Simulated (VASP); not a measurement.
# AlC2H6 in VASP: relaxation of the atoms with PBE+D3(BJ)

Aim: the relaxation of the atoms of AlC2H6 with PBE+D3(BJ).

Program: VASP 6.6.1. These are calculated values, not measurements. Logs are shortened: lines on timing, memory, paths and dates and some standing lists are left out, and cuts for length are marked.

**1. The cell of the first run**

The cell holds a molecule in a box, 9 atoms: a = 15.000 Å, b = 15.500 Å, c = 16.000 Å, α = 90.00°, β = 90.00°, γ = 90.00°.

**2. Relaxation of the atoms, PBE+D3(BJ), collinear spin**

Contents of INCAR:

```
ALGO     = Normal         # electronic algorithm
EDIFF    = 1E-6           # SCF threshold, eV
EDIFFG   = -0.01          # ionic threshold
ENCUT    = 520            # plane-wave cutoff, eV
GGA      = PE             # functional
IBRION   = 2              # ionic algorithm
ISIF     = 2              # what is computed and relaxed
ISMEAR   = 0              # smearing method
ISPIN    = 2              # spin polarisation
ISYM     = 0            
IVDW     = 12             # dispersion correction
LASPH    = T              # aspherical terms in the spheres
LCHARG   = F              # write CHGCAR
LORBIT   = 11             # projections on sites
LREAL    = F              # projectors in reciprocal space
LWAVE    = F              # write WAVECAR
MAGMOM   = 1 0 0 0 0 0 0 0 0 # initial moments
NELM     = 150            # most SCF steps
NSW      = 100            # ionic steps
PREC     = Accurate       # precision mode
SIGMA    = 0.005          # smearing width, eV
```

Contents of KPOINTS:

```
k-points
0
Gamma
  1 1 1
```

Contents of POSCAR:

```
AlH6C2
1.0
   15.0000000000      0.0000000000      0.0000000000
    0.0000000000     15.5000000000      0.0000000000
    0.0000000000      0.0000000000     16.0000000000
Al C H
1 2 6
Direct
    0.5017639711      0.4990387734      0.4381010237
    0.6113282053      0.5009447915      0.4971343150
    0.3849710029      0.4996056485      0.4989139153
    0.6015551544      0.4982710489      0.5673426675
    0.6505995461      0.4445136484      0.4804129948
    0.6499876896      0.5571085467      0.4852407625
    0.3314291398      0.5011550414      0.4541840841
    0.3840879936      0.4432155152      0.5393082939
    0.3842772973      0.5561469860      0.5393619433
```

Potentials or basis: VASP PAW PBE potentials, release 64 (Al, C, H).

Run with:

```console
$ cat potpaw_PBE.64/Al/POTCAR potpaw_PBE.64/C/POTCAR potpaw_PBE.64/H/POTCAR > POTCAR
$ mpirun -np 2 vasp_gam > vasp.out
```

OUTCAR:

```text
EDIFF = 1E-6
   EDIFFG = -0.01
   ENCUT = 520
   GGA = PE
   IBRION = 2
   ISIF = 2
   ISMEAR = 0
   ISPIN = 2
   ISYM = 0
   IVDW = 12
   LASPH = T
   LORBIT = 11
   LREAL = F
   NELM = 150
   NSW = 100
   PREC = Accurate
 IVDW          = 12

 ion  position               nearest neighbor table
   1  0.502  0.499  0.438-   2 1.90   3 2.00
   2  0.611  0.501  0.497-   6 1.06   5 1.09   4 1.13   1 1.90
   3  0.385  0.500  0.499-   7 1.08   8 1.09   9 1.09   1 2.00
   4  0.602  0.498  0.567-   2 1.13
   5  0.651  0.445  0.480-   2 1.09
   6  0.650  0.557  0.485-   2 1.06
   7  0.331  0.501  0.454-   3 1.08
   8  0.384  0.443  0.539-   3 1.09
   9  0.384  0.556  0.539-   3 1.09

IMPORTANT INFORMATION: All symmetrisations will be switched off!
NOSYMM: (Re-)initialisation of all symmetry stuff for point group C_1.

----------------------------------------------------------------------------------------

                                     Primitive cell

  volume of cell :    3720.0000

  direct lattice vectors                    reciprocal lattice vectors
    15.000000000  0.000000000  0.000000000     0.066666667  0.000000000  0.000000000
     0.000000000 15.500000000  0.000000000     0.000000000  0.064516129  0.000000000
     0.000000000  0.000000000 16.000000000     0.000000000  0.000000000  0.062500000

  length of vectors
    15.000000000 15.500000000 16.000000000     0.066666667  0.064516129  0.062500000

  position of ions in fractional coordinates (direct lattice)
     0.501763971  0.499038773  0.438101024
     0.611328205  0.500944791  0.497134315
     0.384971003  0.499605649  0.498913915
     0.601555154  0.498271049  0.567342668
     0.650599546  0.444513648  0.480412995
     0.649987690  0.557108547  0.485240762
     0.331429140  0.501155041  0.454184084
     0.384087994  0.443215515  0.539308294
     0.384277297  0.556146986  0.539361943

  ion indices of the primitive-cell ions
   primitive index   ion index
                 1           1
                 2           2
                 3           3
                 4           4
                 5           5
                 6           6
                 7           7
                 8           8
                 9           9

----------------------------------------------------------------------------------------

 KPOINTS: k-points

Automatic generation of k-mesh.
 Grid dimensions read from file:
 generate k-points for:    1    1    1

 Generating k-lattice:

  Cartesian coordinates                     Fractional coordinates (reciprocal lattice)
     0.066666667  0.000000000  0.000000000     1.000000000  0.000000000  0.000000000
     0.000000000  0.064516129  0.000000000     0.000000000  1.000000000  0.000000000
     0.000000000  0.000000000  0.062500000     0.000000000  0.000000000  1.000000000

  Length of vectors
     0.066666667  0.064516129  0.062500000

  Shift w.r.t. Gamma in fractional coordinates (k-lattice)
     0.000000000  0.000000000  0.000000000

 Subroutine IBZKPT returns following result:
 ===========================================

 Found      1 irreducible k-points:

 Following reciprocal coordinates:
            Coordinates               Weight
  0.000000  0.000000  0.000000      1.000000
   k-points           NKPTS =      1   k-points in BZ     NKDIM =      1   number of bands    NBANDS=     14
   number of dos      NEDOS =    301   number of ions     NIONS =      9
   total plane-waves  NPLWV = ******
   dimension x,y,z NGX =   112 NGY =  120 NGZ =  120
   dimension x,y,z NGXF=   224 NGYF=  240 NGZF=  240
   ions per type =               1   2   6
   NGX,Y,Z   is equivalent  to a cutoff of  12.41, 12.87, 12.47 a.u.
   NGXF,Y,Z  is equivalent  to a cutoff of  24.83, 25.74, 24.94 a.u.
 SYSTEM =  unknown system
   PREC   = accura    normal or accurate (medium, high low for compatibility)
   ISTART =      0    job   : 0-new  1-cont  2-samecut
   ICHARG =      2    charge: 1-file 2-atom 10-const
   ISPIN  =      2    spin polarized calculation?
   LNONCOLLINEAR =      F non collinear calculations
   LSORBIT =      F    spin-orbit coupling
   LASPH  =      T    aspherical Exc in radial PAW
   ENCUT  =  520.0 eV  38.22 Ry    6.18 a.u.  27.89 28.82 29.75*2*pi/ulx,y,z
   NELM   =    150;   NELMIN=  2; NELMDL= -5     # of ELM steps
   EDIFF  = 0.1E-05   stopping-criterion for ELM
   LREAL  =      F    real-space projection
   EDIFFG = -.1E-01   stopping-criterion for IOM
   NSW    =    100    number of steps for IOM
   IBRION =      2    ionic relax: 0-MD 1-quasi-New 2-CG
   NFREE  =      1    steps in history (QN), initial steepest desc. (CG)
   ISIF   =      2    stress and relaxation
   ISYM   =      0    0-nonsym 1-usesym 2-fastsym
   POTIM  = 0.5000    time-step for ionic-motion
   TEBEG  =    0.0;   TEEND  =   0.0 temperature during run
   PSTRESS=    0.0 pullay stress
   NELECT =      17.0000    total number of electrons
   NUPDOWN=      -1.0000    fix difference up-down
   EMIN   =  10.00;   EMAX   =-10.00  energy-range for DOS
   EFERMI =   0.00;   METHOD = LEGACY
   ISMEAR =     0;   SIGMA  =   0.01  broadening in eV -4-tet -1-fermi 0-gaus
   EFERMI_NEDOS =   21; number of points for ismear=-14 and -15
   IALGO  =     38    algorithm
   IMIX   =      4    mixing-type and parameters
     AMIX     =   0.40;   BMIX     =  1.00
     AMIX_MAG =   1.60;   BMIX_MAG =  1.00
  volume/ion in A,a.u.               =     413.33      2789.31
  Fermi-wavevector in a.u.,A,eV,Ry     =   0.271671  0.513384  1.004181  0.073805
  Thomas-Fermi vector in A             =   1.111413
   LORBIT       =     11    0 simple, 1 ext, 2 COOP (PROOUT), +10 PAW based schemes
   GGA     = PE    functional components
   LHFCALC =     F    Hartree Fock is set to
   AEXX    =    0.0000 exact exchange contribution
   IVDW    =    12    specifies the selected vdW correction
   LEPSILON=     F    determine dielectric tensor
   LRPA    =     F    only Hartree local field effects (RPA)
 conjugate gradient relaxation of ions
 spin polarized calculation
 Gauss-broadening in eV      SIGMA  =   0.01
  energy-cutoff  :      520.00
  volume of cell :     3720.00
 maximum number of plane-waves:     50071
 NGX is ok and might be reduce to   112

--------------------------------------- Ionic step        1  -------------------------------------------

 number of electron      17.0000000 magnetization       1.0000000

 Free energy of the ion-electron system (eV)
  ---------------------------------------------------
  ext. energy  EPLUGINS =         0.00000000
  ---------------------------------------------------
  free energy    TOTEN  =       -41.71540133 eV

  energy without entropy =      -41.71540133  energy(sigma->0) =      -41.71540133

------------------------ aborting loop because EDIFF is reached ----------------------------------------

 Edisp (eV)   -0.14331

 E8    (eV) :    -0.0478

  FORCE on cell =-STRESS in cart. coord.  units (eV):
  Direction    XX          YY          ZZ          XY          YZ          ZX
  --------------------------------------------------------------------------------------
  -------------------------------------------------------------------------------------
  Total       2.74911     1.70626    -0.13291     0.46826    -0.13155     1.15308
  in kB       1.18402     0.73487    -0.05724     0.20168    -0.05666     0.49662
  external pressure =        0.62 kB  Pullay stress =        0.00 kB
[... 118 lines left out ...]
  FREE ENERGIE OF THE ION-ELECTRON SYSTEM (eV)
  ---------------------------------------------------
  free  energy   TOTEN  =       -41.9569249863 eV

  energy  without entropy=      -41.9569249863  energy(sigma->0) =      -41.95692499

[... ionic steps 4 to 22 ...]

--------------------------------------- Ionic step       23  -------------------------------------------

 number of electron      16.9999998 magnetization       1.0000000

------------------------ aborting loop because EDIFF is reached ----------------------------------------

 Edisp (eV)   -0.14243

 E8    (eV) :    -0.0476
[... 83 lines left out ...]
  energy  without entropy=      -41.9973663993  energy(sigma->0) =      -41.99736640

--------------------------------------- Ionic step       25  -------------------------------------------

 number of electron      16.9999998 magnetization       1.0000000

 Free energy of the ion-electron system (eV)
  ---------------------------------------------------
  ext. energy  EPLUGINS =         0.00000000
  ---------------------------------------------------
  free energy    TOTEN  =       -41.85493991 eV

  energy without entropy =      -41.85493991  energy(sigma->0) =      -41.85493991

 E-fermi :  -3.8919     XC(G=0):  -0.4290

 val. band max:       -3.9199859996   @ k =   0.0000   0.0000   0.0000
 cond. band min:      -2.4462736613   @ k =   0.0000   0.0000   0.0000
 fundamental gap:      1.4737123383
 Fermi energy:        -3.8919171924

 spin component 1

 k-point     1 :       0.0000    0.0000    0.0000
  band No.  band energies     occupation
      1     -16.5917      1.00000
      2     -16.3445      1.00000
      3      -9.5207      1.00000
      4      -9.4338      1.00000
      5      -9.2533      1.00000
      6      -9.2318      1.00000
      7      -8.7928      1.00000
      8      -6.4738      1.00000
      9      -3.9200      1.00000
     10      -1.9289      0.00000
     11      -0.5355      0.00000
     12      -0.1565      0.00000
     13       0.0737      0.00000
     14       0.3392      0.00000
 Fermi energy:        -3.8919171924

 spin component 2

 k-point     1 :       0.0000    0.0000    0.0000
  band No.  band energies     occupation
      1     -16.5022      1.00000
      2     -16.2651      1.00000
      3      -9.4659      1.00000
      4      -9.3952      1.00000
      5      -9.2222      1.00000
      6      -9.1759      1.00000
      7      -8.4403      1.00000
      8      -6.2697      1.00000
      9      -2.4463      0.00000
     10      -1.2862      0.00000
     11      -0.3467      0.00000
     12       0.0663      0.00000
     13       0.2685      0.00000
     14       0.4817      0.00000
[... 38 lines left out ...]
  FREE ENERGIE OF THE ION-ELECTRON SYSTEM (eV)
  ---------------------------------------------------
  free  energy   TOTEN  =       -41.9973733438 eV

  energy  without entropy=      -41.9973733438  energy(sigma->0) =      -41.99737334

 reached required accuracy - stopping structural energy minimisation

 total charge

# of ion       s       p       d       tot
------------------------------------------
    1        0.472   0.334   0.000   0.806
    2        0.838   1.756   0.000   2.594
    3        0.838   1.755   0.000   2.593
    4        0.628   0.044   0.000   0.673
    5        0.627   0.045   0.000   0.672
    6        0.627   0.045   0.000   0.671
    7        0.632   0.045   0.000   0.677
    8        0.625   0.044   0.000   0.669
    9        0.625   0.044   0.000   0.669
--------------------------------------------------
tot          5.912   4.112   0.000  10.024

 magnetization (x)

# of ion       s       p       d       tot
------------------------------------------
    1        0.055   0.101   0.000   0.156
    2        0.013   0.043   0.000   0.056
    3        0.013   0.045   0.000   0.058
    4        0.007   0.001   0.000   0.008
    5       -0.002   0.000   0.000  -0.001
    6       -0.002   0.000   0.000  -0.001
    7       -0.001   0.001   0.000  -0.000
    8        0.002   0.001   0.000   0.002
    9        0.002   0.001   0.000   0.003
--------------------------------------------------
tot          0.088   0.191   0.000   0.279
```

Run time: 40 min. Hardware: 2 MPI ranks of Intel Xeon 6975P-C (Granite Rapids), shared host; peak memory 2.1 GiB.

What came out:

| Quantity | Value |
| --- | --- |
| Free energy | -41.9974 eV |
| Energy gained by relaxing | 15.4 meV/atom |
| Ionic steps | 25 |
| Largest force after relaxing | 0.009 eV/Å |
| Gap between the frontier levels | 1.47 eV |
| Net moment | 1.00 μB per cell |
| Site moments | Al +0.16; C +0.06; H +0.01, -0.00, +0.00 (each value once) μB |
| Valence electrons inside the program's atomic spheres | Al 0.81; C 2.59; H 0.67, 0.68 (each value once) |
| Dispersion energy per atom | -0.016 eV |

Forces on the atoms (eV/Å):
```
Al  -0.001 -0.001 -0.001
C   -0.007 -0.004  0.003
C    0.002  0.003 -0.006
H   -0.001  0.000 -0.001
H    0.001 -0.001  0.002
H   -0.003  0.002 -0.001
H    0.004  0.000  0.004
H    0.006  0.000 -0.002
H    0.000  0.002  0.002
```

The path:
```
step  energy change (eV)  largest force (eV/Å)  pressure (GPa)
   1              0.0000                2.0648            0.06
   2              0.2230                5.5326            0.01
   3             -0.0982                0.5873            0.03
   4             -0.1123                0.5124            0.01
   5             -0.1154                0.2743            0.01
   6             -0.1246                0.2144            0.01
   7             -0.1249                0.2077            0.00
   8             -0.1311                0.2510            0.00
   9             -0.1317                0.3005            0.00
  10             -0.1351                0.1018            0.00
  11             -0.1352                0.1284            0.00
  12             -0.1364                0.0904            0.00
  13             -0.1374                0.1542            0.00
  14             -0.1382                0.0701            0.00
  15             -0.1383                0.0849            0.00
  16             -0.1385                0.0376            0.00
  17             -0.1385                0.0445            0.00
  18             -0.1386                0.0127            0.00
  19             -0.1386                0.0132           -0.01
  20             -0.1386                0.0139            0.00
  21             -0.1386                0.0123            0.00
  22             -0.1386                0.0125            0.00
  23             -0.1387                0.0108            0.00
  24             -0.1387                0.0112            0.00
  25             -0.1387                0.0085            0.00
```

Final structure:
```yaml
crystal:
  lattice:
    - [15.00000, 0.00000, 0.00000]
    - [0.00000, 15.50000, 0.00000]
    - [0.00000, 0.00000, 16.00000]
  atoms:
    - { symbol: Al, position: [0.49991, 0.49999, 0.43556] }
    - { symbol: C, position: [0.61338, 0.49995, 0.49896] }
    - { symbol: C, position: [0.38567, 0.49997, 0.49751] }
    - { symbol: H, position: [0.60143, 0.49784, 0.56686] }
    - { symbol: H, position: [0.65496, 0.44417, 0.48178] }
    - { symbol: H, position: [0.65298, 0.55798, 0.48488] }
    - { symbol: H, position: [0.32615, 0.50056, 0.45761] }
    - { symbol: H, position: [0.38237, 0.44255, 0.53814] }
    - { symbol: H, position: [0.38315, 0.55699, 0.53872] }
```
